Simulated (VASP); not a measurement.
Runs of VASP 6.6.1 on HfGe. Symmetry: Pm-3m, No. 221, cubic system. The conventional cell has a = 3.501 Å, b = 3.501 Å, c = 3.501 Å, α = 90.00°, β = 90.00°, γ = 90.00°. Hf (site symmetry m-3m) has 8 Ge at 3.03 Å and 6 Hf at 3.50 Å within 4.0 Å. Within 4.0 Å of Ge (site symmetry m-3m) lie 8 Hf at 3.03 Å and 6 Ge at 3.50 Å. 

```tsv
task	level	cell	k mesh	cutoff (eV)	smearing	grid for exact exchange (PRECFOCK)	share of exact exchange	second try	screening parameter	gap on the mesh (eV)	pressure (GPa)	relaxed volume (Å³/atom)
relaxation of cell and atoms	PBE-based screened hybrid with 25 % exact exchange	relaxed	4 × 4 × 4	620	fermi-dirac 0.05 eV	Normal	0.25	timeout	0.3 1/Å	none	0.1	18.82
relaxation of cell and atoms	PBEsol-based screened hybrid with 25 % exact exchange	relaxed	4 × 4 × 4	620	fermi-dirac 0.05 eV	Normal	0.25	timeout	0.207 1/Å	none	0.0	(a)
electric field gradients	PBE	as given	8 × 8 × 8	410	fermi-dirac 0.05 eV	-	-	-	-	none	-11.8	-
single point	PBE	as given	5 × 5 × 5	500	fermi-dirac 0.03 eV	-	-	-	-	none	-11.9	-
```

Alike in all rows: potentials or basis VASP PAW PBE potentials, release 64 (Hf_pv, Ge_d); no spin polarisation.

Question: Estimate the missing entries.

Answer: (a) 18.27.

Caveats: some runs use coarse meshes; spin-orbit coupling is left out, which moves the levels of the heavy elements; the PAW data sets were made with another functional, which shifts forces and pressure a little (at least some runs); the cell stands under tension (at least some runs).

A k mesh can miss the band edges, and the runs leave out spin-orbit coupling on Ge, Hf.

A gap of «none» marks levels without a gap at the run's occupations.

Cost: 4 timed runs behind this (inputs of 2 atoms) took 9.4 s to 22 min of wall time each, on 1 to 8 MPI ranks of various AMD EPYC and Intel Xeon processors. Of these: PBE single point, 9.4 s on one MPI rank. Launch command of the longest: `mpirun -np 8 vasp_std > vasp.out`. The hosts were shared with other jobs.
